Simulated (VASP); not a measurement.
## CoSn: single point with PBE

The system is CoSn.

```
CELL_PARAMETERS angstrom
5.34903 0.00000 0.00000
-2.67451 4.63240 0.00000
0.00000 0.00000 4.27217
ATOMIC_POSITIONS crystal
Co 0.00000 0.50000 0.00000
Co 0.50000 0.50000 0.00000
Co 0.50000 0.00000 0.00000
Sn 0.66667 0.33333 0.50000
Sn 0.33333 0.66667 0.50000
Sn 0.00000 0.00000 0.00000
```

| Property | Result |
| --- | --- |
| Program | VASP 6.6.1 |
| Task | single point |
| Functional | PBE |
| Potentials or basis | VASP PAW PBE potentials, release 64 (Co, Sn_d) |
| Cutoff | 600 eV |
| k mesh | 12 × 12 × 8 |
| Occupations | gaussian, width 0.1 eV |
| Spin | no spin polarisation |

```json
{
 "Pressure": "-3.6 GPa",
 "Band gap on the k mesh": "zero (an odd number of electrons rules out a gap without spin polarisation)"
}
```

Levels at points of the mesh, in eV from the Fermi level:
```csv
k point,band 30,band 31,band 32,band 33,band 34,band 35,band 36,band 37,band 38,band 39
"(0.00, 0.00, 0.00)",-0.41,-0.40,-0.40,-0.38,-0.38,0.49,0.53,1.30,1.30,2.85
"(0.50, 0.00, 0.00)",-0.87,-0.60,-0.38,-0.38,0.69,0.98,1.55,1.74,2.30,3.19
"(0.00, 0.00, 0.50)",-0.87,-0.87,-0.46,-0.45,-0.45,-0.37,-0.37,-0.09,0.49,1.07
"(0.50, 0.00, 0.50)",-1.12,-0.88,-0.65,-0.45,-0.39,-0.36,-0.14,0.44,1.19,3.76
```

It took 6.7 min on 1 thread of Intel(R) Xeon(R) Platinum 8488C (Sapphire Rapids), with other jobs on the host, peak memory 0.57 GiB.

Caveat: the cell stands under tension; spin-orbit coupling is left out, which moves the levels of the heavy elements; the run has no spin polarisation. Spin polarisation is off, so any magnetic state and its effect on volume and gap are missing.
